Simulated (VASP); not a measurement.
# WS2 (R3m) in VASP: notebook

WS2 is run at these levels: PBEsol; tasks: relaxation of cell and atoms, single point.

Everything below comes from runs of VASP 6.6.1. Logs are shortened: lines on timing, memory, paths and dates and some standing lists are left out, and cuts for length are marked.

**1. The cell of the first run**

The structure is trigonal, space group R3m (No. 160). The conventional cell has a = 3.148 Å, b = 3.148 Å, c = 19.111 Å, α = 90.00°, β = 90.00°, γ = 120.00°. W (site symmetry 3m) has 6 S at 2.40 Å and 6 W at 3.15 Å within 3.2 Å. Within 3.2 Å of S (site symmetry 3m) lie 3 W at 2.40 Å and 7 S at 3.13 to 3.15 Å. S (site symmetry 3m) has 3 W at 2.40 Å and 7 S at 3.13 to 3.15 Å within 3.2 Å.

**2. Relaxation of cell and atoms, PBEsol**

File INCAR:

```
SYSTEM = WS2
PREC = Accurate
ENCUT = 520
EDIFF = 1E-7
ISMEAR = 0
SIGMA = 0.01
LREAL = .FALSE.
LASPH = .TRUE.
NELM = 120
ALGO = Normal
ISIF = 3
LWAVE = .FALSE.
LCHARG = .FALSE.
GGA = PS
IBRION = 2
NSW = 80
EDIFFG = -0.001
GGA_COMPAT = .FALSE.
NELMIN = 4
KPAR = 8
```

File KPOINTS:

```
Automatic mesh
0
G
  12 12 12
  0 0 0
```

File POSCAR:

```
WS2
1.0
    1.5738034030      0.9086358184      6.3704647103
   -1.5738034030      0.9086358184      6.3704647103
    0.0000000000     -1.8172716367      6.3704647103
W S
1 2
Direct
   -0.0006715136     -0.0006715136     -0.0006715136
    0.7479630318      0.7479630318      0.7479630318
    0.5840084819      0.5840084819      0.5840084819
```

Potentials or basis: VASP PAW PBE potentials, release 64 (W_sv, S).

The run is started by

```bash
> cat potpaw_PBE.64/W_sv/POTCAR potpaw_PBE.64/S/POTCAR > POTCAR
> mpirun -np 8 vasp_std > vasp.out
```

OUTCAR:

```text
SYSTEM = WS2
   PREC = Accurate
   ENCUT = 520
   EDIFF = 1E-7
   ISMEAR = 0
   LREAL = .FALSE.
   LASPH = .TRUE.
   NELM = 120
   ISIF = 3
   GGA = PS
   IBRION = 2
   NSW = 80
   EDIFFG = -0.001
   NELMIN = 4

 ion  position               nearest neighbor table
   1  0.999  0.999  0.999-   2 2.40   2 2.40   2 2.40   3 2.40   3 2.40   3 2.40
   2  0.748  0.748  0.748-   1 2.40   1 2.40   1 2.40
   3  0.584  0.584  0.584-   1 2.40   1 2.40   1 2.40

  LATTYP: Found a trigonal (rhomboedric) cell.
 ALAT       =     6.6245978615
 COS(alpha) =     0.8871213217

  Lattice vectors:

 A1 = (   1.5738034030,   0.9086358184,   6.3704647103)
 A2 = (  -1.5738034030,   0.9086358184,   6.3704647103)
 A3 = (   0.0000000000,  -1.8172716367,   6.3704647103)

Analysis of symmetry for initial positions (statically):
=====================================================================
 Subroutine PRICEL returns:
 Original cell was already a primitive cell.

 Routine SETGRP: Setting up the symmetry group for a
 trigonal (rhombohedral) supercell.

 Subroutine GETGRP returns: Found  6 space group operations
 (whereof  6 operations were pure point group operations)
 out of a pool of 12 trial point group operations.

The static configuration has the point symmetry C_3v.

Analysis of symmetry for dynamics (positions and initial velocities):
=====================================================================
 Subroutine PRICEL returns:
 Original cell was already a primitive cell.

 Routine SETGRP: Setting up the symmetry group for a
 trigonal (rhombohedral) supercell.

 Subroutine GETGRP returns: Found  6 space group operations
 (whereof  6 operations were pure point group operations)
 out of a pool of 12 trial point group operations.

The dynamic configuration has the point symmetry C_3v.

 Subroutine INISYM returns: Found  6 space group operations
 (whereof  6 operations are pure point group operations),
 and found     1 'primitive' translations

----------------------------------------------------------------------------------------

                                     Primitive cell

  volume of cell :      54.6591

  direct lattice vectors                    reciprocal lattice vectors
     1.573803403  0.908635818  6.370464710     0.317701689  0.183425156  0.052324807
    -1.573803403  0.908635818  6.370464710    -0.317701689  0.183425156  0.052324807
     0.000000000 -1.817271637  6.370464710     0.000000000 -0.366850312  0.052324807

  length of vectors
     6.624597862  6.624597862  6.624597862     0.370563135  0.370563135  0.370563135

  position of ions in fractional coordinates (direct lattice)
     0.999328486  0.999328486  0.999328486
     0.747963032  0.747963032  0.747963032
     0.584008482  0.584008482  0.584008482

  ion indices of the primitive-cell ions
   primitive index   ion index
                 1           1
                 2           2
                 3           3

----------------------------------------------------------------------------------------

 KPOINTS: Automatic mesh

Automatic generation of k-mesh.
 Grid dimensions read from file:
 generate k-points for:   12   12   12

 Generating k-lattice:

  Cartesian coordinates                     Fractional coordinates (reciprocal lattice)
     0.026475141  0.015285430  0.004360401     0.083333333  0.000000000 -0.000000000
    -0.026475141  0.015285430  0.004360401     0.000000000  0.083333333 -0.000000000
     0.000000000 -0.030570859  0.004360401    -0.000000000 -0.000000000  0.083333333

  Length of vectors
     0.030880261  0.030880261  0.030880261

  Shift w.r.t. Gamma in fractional coordinates (k-lattice)
     0.000000000  0.000000000  0.000000000

 Subroutine IBZKPT returns following result:
 ===========================================

 Found    189 irreducible k-points:

 Following reciprocal coordinates:
            Coordinates               Weight
  0.000000  0.000000  0.000000      1.000000
  0.083333  0.000000  0.000000      6.000000
  0.166667 -0.000000 -0.000000      6.000000
  0.250000 -0.000000 -0.000000      6.000000
  0.333333  0.000000 -0.000000      6.000000
  0.416667  0.000000  0.000000      6.000000
[... 16 lines left out ...]
  0.500000  0.166667 -0.000000     12.000000
 -0.416667  0.166667 -0.000000     12.000000
 [... further k-points ...]
   k-points           NKPTS =    189   k-points in BZ     NKDIM =    189   number of bands    NBANDS=     17
   number of dos      NEDOS =    301   number of ions     NIONS =      3
   total plane-waves  NPLWV = 125000
   dimension x,y,z NGX =    50 NGY =   50 NGZ =   50
   dimension x,y,z NGXF=   100 NGYF=  100 NGZF=  100
   ions per type =               1   2
   NGX,Y,Z   is equivalent  to a cutoff of  12.55, 12.55, 12.55 a.u.
   NGXF,Y,Z  is equivalent  to a cutoff of  25.10, 25.10, 25.10 a.u.
 SYSTEM =  WS2
   PREC   = accura    normal or accurate (medium, high low for compatibility)
   ISTART =      0    job   : 0-new  1-cont  2-samecut
   ICHARG =      2    charge: 1-file 2-atom 10-const
   ISPIN  =      1    spin polarized calculation?
   LNONCOLLINEAR =      F non collinear calculations
   LSORBIT =      F    spin-orbit coupling
   LASPH  =      T    aspherical Exc in radial PAW
   ENCUT  =  520.0 eV  38.22 Ry    6.18 a.u.  12.32 12.32 12.32*2*pi/ulx,y,z
   NELM   =    120;   NELMIN=  4; NELMDL= -5     # of ELM steps
   EDIFF  = 0.1E-06   stopping-criterion for ELM
   LREAL  =      F    real-space projection
   EDIFFG = -.1E-02   stopping-criterion for IOM
   NSW    =     80    number of steps for IOM
   IBRION =      2    ionic relax: 0-MD 1-quasi-New 2-CG
   NFREE  =      1    steps in history (QN), initial steepest desc. (CG)
   ISIF   =      3    stress and relaxation
   ISYM   =      2    0-nonsym 1-usesym 2-fastsym
   POTIM  = 0.5000    time-step for ionic-motion
   TEBEG  =    0.0;   TEEND  =   0.0 temperature during run
   PSTRESS=    0.0 pullay stress
   NELECT =      26.0000    total number of electrons
   NUPDOWN=      -1.0000    fix difference up-down
   EMIN   =  10.00;   EMAX   =-10.00  energy-range for DOS
   EFERMI =   0.00;   METHOD = LEGACY
   ISMEAR =     0;   SIGMA  =   0.01  broadening in eV -4-tet -1-fermi 0-gaus
   EFERMI_NEDOS =   21; number of points for ismear=-14 and -15
   IALGO  =     38    algorithm
   IMIX   =      4    mixing-type and parameters
     AMIX     =   0.40;   BMIX     =  1.00
     AMIX_MAG =   1.60;   BMIX_MAG =  1.00
  volume/ion in A,a.u.               =      18.22       122.95
  Fermi-wavevector in a.u.,A,eV,Ry     =   1.277944  2.414963 22.220219  1.633140
  Thomas-Fermi vector in A             =   2.410515
   LORBIT       =      0    0 simple, 1 ext, 2 COOP (PROOUT), +10 PAW based schemes
   GGA     = PS    functional components
   LHFCALC =     F    Hartree Fock is set to
   AEXX    =    0.0000 exact exchange contribution
   IVDW    =     0    specifies the selected vdW correction
   LEPSILON=     F    determine dielectric tensor
   LRPA    =     F    only Hartree local field effects (RPA)
 conjugate gradient relaxation of ions
 non-spin polarized calculation
 Gauss-broadening in eV      SIGMA  =   0.01
  energy-cutoff  :      520.00
  volume of cell :       54.66
 maximum number of plane-waves:      1486
 NGX is ok and might be reduce to    50
   NGX = 25   NGY = 25   NGZ = 25

--------------------------------------- Ionic step        1  -------------------------------------------

 number of electron      26.0000000 magnetization

 Free energy of the ion-electron system (eV)
  ---------------------------------------------------
  ext. energy  EPLUGINS =         0.00000000
  ---------------------------------------------------
  free energy    TOTEN  =       -25.27355669 eV

  energy without entropy =      -25.27355669  energy(sigma->0) =      -25.27355669

------------------------ aborting loop because EDIFF is reached ----------------------------------------

  FORCE on cell =-STRESS in cart. coord.  units (eV):
  Direction    XX          YY          ZZ          XY          YZ          ZX
  --------------------------------------------------------------------------------------
  -------------------------------------------------------------------------------------
  Total        0.0291505      0.0291505      0.0503260      0.0000000      0.0000000      0.0000000
  in kB        0.8544646      0.8544646      1.4751640      0.0000000      0.0000000      0.0000000
  external PRESSURE =       1.0613644 kB  Pullay stress =       0.0000000 kB
[... 92 lines left out ...]
  FREE ENERGIE OF THE ION-ELECTRON SYSTEM (eV)
  ---------------------------------------------------
  free  energy   TOTEN  =       -25.2735720167 eV

  energy  without entropy=      -25.2735720167  energy(sigma->0) =      -25.27357202

[... ionic steps 4 to 20 ...]

--------------------------------------- Ionic step       21  -------------------------------------------

 number of electron      26.0000000 magnetization

------------------------ aborting loop because EDIFF is reached ----------------------------------------

  FORCE on cell =-STRESS in cart. coord.  units (eV):
  Direction    XX          YY          ZZ          XY          YZ          ZX
  --------------------------------------------------------------------------------------
  -------------------------------------------------------------------------------------
  Total        0.0000975      0.0000975      0.0070551      0.0000000      0.0000000      0.0000000
  in kB        0.0028672      0.0028672      0.2073643      0.0000000      0.0000000      0.0000000
  external PRESSURE =       0.0710329 kB  Pullay stress =       0.0000000 kB
[... 59 lines left out ...]
  energy  without entropy=      -25.2735963666  energy(sigma->0) =      -25.27359637

--------------------------------------- Ionic step       23  -------------------------------------------

 number of electron      26.0000000 magnetization

 Free energy of the ion-electron system (eV)
  ---------------------------------------------------
  ext. energy  EPLUGINS =         0.00000000
  ---------------------------------------------------
  free energy    TOTEN  =       -25.27359631 eV

  energy without entropy =      -25.27359631  energy(sigma->0) =      -25.27359631

 E-fermi :   7.1316     XC(G=0): -10.9304

 val. band max:        6.9592159956   @ k =   0.5000   0.5000   0.5000
 cond. band min:       8.1070273078   @ k =  -0.1667   0.1667   0.0000
 fundamental gap:      1.1478113122
 Fermi energy:         7.1316131071

 k-point     1 :       0.0000    0.0000    0.0000
  band No.  band energies     occupation
      1     -67.4750      2.00000
      2     -31.7526      2.00000
      3     -31.5589      2.00000
      4     -31.5589      2.00000
      5      -8.5397      2.00000
      6      -6.6225      2.00000
[... 9 lines left out ...]
     16       9.6332      0.00000
     17       9.6332      0.00000
[... 443 lines left out ...]
      1     -67.4541      2.00000
      2     -31.9045      2.00000
      3     -31.7068      2.00000
      4     -31.6781      2.00000
      5      -6.0652      2.00000
      6      -5.8650      2.00000
[... 9 lines left out ...]
     16      10.1774      0.00000
     17      11.3973      0.00000

 [... further k-points ...]

------------------------ aborting loop because EDIFF is reached ----------------------------------------

  FORCE on cell =-STRESS in cart. coord.  units (eV):
  Direction    XX          YY          ZZ          XY          YZ          ZX
  --------------------------------------------------------------------------------------
  -------------------------------------------------------------------------------------
  Total        0.0009476      0.0009476      0.0019734      0.0000000      0.0000000     -0.0000000
  in kB        0.0278535      0.0278535      0.0580068      0.0000000      0.0000000     -0.0000000
  external PRESSURE =       0.0379046 kB  Pullay stress =       0.0000000 kB
[... 18 lines left out ...]
  FREE ENERGIE OF THE ION-ELECTRON SYSTEM (eV)
  ---------------------------------------------------
  free  energy   TOTEN  =       -25.2735963092 eV

  energy  without entropy=      -25.2735963092  energy(sigma->0) =      -25.27359631

 reached required accuracy - stopping structural energy minimisation
```

Run time: 19 min. Hardware: 8 MPI ranks of Intel Xeon Platinum 8375C at 2.90GHz (Ice Lake), shared host; peak memory 0.51 GiB.

Results:

```yaml
Free_energy: -25.2736 eV
Relaxed_volume: 18.17 Å³/atom
Relaxed_cell: a = 6.606 Å, b = 6.606 Å, c = 6.606 Å, α = 27.57°, β = 27.57°, γ = 27.57°
Space_group_after_relaxing_to_0.1_Å: R3m (No. 160)
Energy_gained_by_relaxing: 0.0 meV/atom
Ionic_steps: 23
Pressure_after_relaxing: 0.0 GPa
Band_gap_on_the_k_mesh: 1.15 eV (least direct gap 1.94 eV)
```

Final structure:
```xyz
3
Lattice="1.5739 0.9087 6.3514 -1.5739 0.9087 6.3514 0.0000 -1.8174 6.3514" Properties=species:S:1:pos:R:3 pbc="T T T"
W     0.0000    0.0000   19.0415
S     0.0000    0.0000   14.2574
S     0.0000    0.0000   11.1224
```

Caveat: the PAW data sets were made with another functional, which shifts forces and pressure a little; spin-orbit coupling is left out, which moves the levels of the heavy elements.

[end of part 1 of 2]
